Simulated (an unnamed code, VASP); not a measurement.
## One calculation of ZrS2, two programs

The input POSCAR:

```
ZrS2
1.0
    3.5641671124      0.0000000000      0.0000000000
   -1.7820835562      3.0866592627      0.0000000000
    0.0000000000      0.0000000000      5.9350537783
Zr S
1 2
Direct
    0.0000000000      0.0000000000      0.0000000000
    0.3333333333      0.6666666667      0.2515421988
    0.6666666667      0.3333333333      0.7484578012
```

The input INCAR.step1:

```
  ALGO = Normal
  EDIFF = 1E-5
  ENCUT = 550
  GGA = PE
  GGA_COMPAT = False
  ISMEAR = -1
  LASPH = True
  LCHARG = False
  LMAXMIX = 4
  LREAL = False
  LSORBIT = True
  LWAVE = True
  MAGMOM = 0 0 0 0 0 0 0 0 0
  NBANDS = 37
  NELM = 200
  PREC = Accurate
  SIGMA = 0.02
```

Contents of INCAR.step2:

```
  ALGO = Normal
  EDIFF = 1E-6
  ENCUT = 550
  GGA_COMPAT = False
  ISIF = 2
  ISMEAR = -1
  ISTART = 1
  LASPH = True
  LCHARG = True
  LMAXMIX = 4
  LMIXTAU = True
  LORBIT = 11
  LORBMOM = True
  LREAL = False
  LSORBIT = True
  LVHAR = True
  LWAVE = False
  MAGMOM = 0 0 0 0 0 0 0 0 0
  METAGGA = R2SCAN
  NBANDS = 37
  NELM = 200
  PREC = Accurate
  SIGMA = 0.02
```

File KPOINTS:

```
k-points
0
Gamma
  12 12 4
```

Input for the unnamed code:

```yaml
crystal:
  lattice:
    - [3.5641671124, 0.0, 0.0]
    - [-1.7820835562, 3.0866592627, 0.0]
    - [0.0, 0.0, 5.9350537783]
  atoms:
    - { symbol: Zr, position: [0.0, 0.0, 0.0] }
    - { symbol: S, position: [0.3333333333, 0.6666666667, 0.2515421988] }
    - { symbol: S, position: [0.6666666667, 0.3333333333, 0.7484578012] }
kpoints:
  mp_grid: { grid: [12, 12, 4] }
  band_path:
    path:
      - [0.0, 0.0, 0.0]
      - [0.5, 0.0, 0.0]
      - [0.3333333333, 0.3333333333, 0.0]
      - [0.0, 0.0, 0.5]
      - [0.5, 0.0, 0.5]
      - [0.3333333333, 0.3333333333, 0.5]
      - [0.0, 0.5, 0.5]
    npoints: 1
hamiltonian:
  xc: r2scan
scf:
  occupations: { method: fermi_dirac, width: 0.02 }
  n_extra_bands: 8
magnetization:
  noncollinear: true
  spin_orbit: true
output:
  forces: true
  stress: true
  eigenvalues: true
```

Change from the starting cell: epitaxial_xy strain -3.0%.

Alike in both runs: task single point; functional r2SCAN; k mesh 12 × 12 × 4; occupations fermi-dirac, width 0.02 eV; non-collinear spin, spin-orbit coupling.

|  | VASP | unnamed code |
| --- | --- | --- |
| version | VASP 6.6.1 | unnamed code |
| potentials or method | VASP PAW PBE potentials, release 64 (Zr_sv, S) | plane waves, PAW |
| plane-wave cutoff (eV) | 550 | 500 |
| valence electrons in the cell | 24 | 24 |

VASP gave:

| Property | Result |
| --- | --- |
| pressure (GPa) | 4.6 |
| traceless stress, the component that is largest in VASP (GPa) | -3.70 |
| rms of the force components (eV/Å) | 0.021 |

What did the unnamed code give for the same quantities?

Pressure (GPa): 4.7; traceless stress, the component that is largest in VASP (GPa): -3.73; rms of the force components (eV/Å): 0.021.

VASP's potentials were made for PBE, not for r2SCAN. Atom by atom the forces differ by 0.001 eV/Å (rms over components). With one functional, cell and mesh, what is left measures potentials, basis and numerics.

Run times:

- unnamed code: 24 s of wall time on 1 NVIDIA H100 GPU, with 2 threads of an AMD EPYC 7R13 (Zen 3).

Each run was timed once on a shared host, so it is rough. A run may also have computed things that aren't shown. The unnamed code was a development build. These times show the scale of the cost.
